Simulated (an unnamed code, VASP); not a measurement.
# CdHg5Te6: VASP beside the unnamed code

```
Hg Cd Te
1.0
     6.64613    3.32281   -3.32281
     3.32306    6.64571    3.32290
     6.64578   -3.32247    3.32247
Hg Cd Te
5 1 6
Direct
  0.50015 0.99964 0.50002
  0.83312 0.33369 0.50002
  0.99996 0.00007 0.99998
  0.33337 0.33326 0.99998
  0.16679 0.66667 0.49995
  0.66659 0.66667 0.00010
  0.45839 0.33307 0.62483
  0.79163 0.66667 0.62607
  0.95759 0.33418 0.12477
  0.29251 0.66667 0.12468
  0.62511 0.99915 0.12477
  0.12479 0.00027 0.62483
```

Alike in both runs: functional PBE; k mesh 6 × 6 × 6; occupations gaussian, width 0.1 eV; no spin polarisation.

The unnamed code relaxed the structure, and its values are those at the end. VASP's run is a single point on that final structure, the one shown.

|  | VASP | unnamed code |
| --- | --- | --- |
| version | VASP 6.6.1 | unnamed code |
| potentials or method | VASP PAW PBE potentials, release 64 (Hg, Cd, Te) | scalar-relativistic, plane waves, PAW |
| plane-wave cutoff (eV) | 500 | 420 |
| valence electrons in the cell | 108 | 216 |

|  | VASP | unnamed code | unnamed code less VASP |
| --- | --- | --- | --- |
| gap on the k mesh at the Fermi level (eV) | none | none | - |
| pressure (GPa) | 0.1 | 0.0 | -0.06 |

A gap of «none» marks a metal or a gap that the smearing closes. With one functional, cell and mesh, what is left measures potentials, basis and numerics. VASP's potentials hold 108 valence electrons a cell and the unnamed code's 216, so a difference there can come from the potentials and not from the codes.

Neither program's run includes spin-orbit coupling.

Cost of the runs:

- unnamed code: 6.3 min of wall time on 2 threads of an Intel Xeon 6975P-C (Granite Rapids), started by `dft run input.yaml --threads 2 --pin off --max-ram 5120MiB --backend cpu --events-out ev --progress --plain --runs-dir out`.

Each time is that of a single run on a host shared with other jobs, which can slow it. The unnamed code's time covers its whole relaxation, of 4 steps. The unnamed code was a development build. These times show the scale of the cost.
